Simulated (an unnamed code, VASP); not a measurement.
# GaN in VASP and in the unnamed code

```
Ga N
1.0
    -3.15158    0.00000    0.00000
     0.00000    0.00000   -5.13825
     0.00000   -5.45869    0.00000
Ga N
4 4
Direct
  0.50000 0.99999 0.16667
  0.00000 0.99999 0.66667
  0.00000 0.49999 0.33333
  0.50000 0.49999 0.83333
  0.50000 0.62784 0.16667
  0.00000 0.62784 0.66667
  0.00000 0.12784 0.33333
  0.50000 0.12784 0.83333
```

Change from the starting cell: mode 11 frozen in at +0.000 Å and mode 13 at -0.018 Å (largest displacements).

Alike in both runs: task single point; functional LDA; k mesh 8 × 6 × 6; occupations gaussian, width 0.05 eV; no spin polarisation.

|  | VASP | unnamed code |
| --- | --- | --- |
| version | VASP 6.6.1 | unnamed code |
| potentials or method | VASP PAW LDA potentials, release 64 (Ga_d, N), cutoff 520 eV | scalar-relativistic, plane waves, PAW |
| valence electrons in the cell | 72 | 72 |

The unnamed code gave:

* gap on the k mesh at the Fermi level (eV): 2.11
* least direct gap on the mesh (eV): 2.11
* pressure (GPa): 0.0
* traceless stress, the component that is largest in VASP (GPa): 1.80
* rms of the force components (eV/Å): 0.166

Q: What did VASP give for the same quantities?

A: gap on the k mesh at the Fermi level (eV): 2.12; least direct gap on the mesh (eV): 2.12; pressure (GPa): 1.1; traceless stress, the component that is largest in VASP (GPa): 1.86; rms of the force components (eV/Å): 0.169.

LDA's correlation is that of Perdew and Zunger in VASP and of Perdew and Wang (1992) in the unnamed code. Atom by atom the forces differ by 0.002 eV/Å (rms over components).

Run times:

|  | VASP | unnamed code |
| --- | --- | --- |
| wall time | not given | 12 s |
| run on | 1 core | 4 threads |
| processor | Intel Xeon 6975P-C (Granite Rapids) | Arm Neoverse V1 |
| launch command | `mpirun -np 1 vasp_std > vasp.out` | `dft run input.yaml --threads 4 --pin off --max-ram 8192MiB --backend cpu --events-out ev --progress --plain --runs-dir out` |

Each time is that of a single run on a shared host, so it is rough. A time includes anything else that the run computed. The unnamed code was a development build.
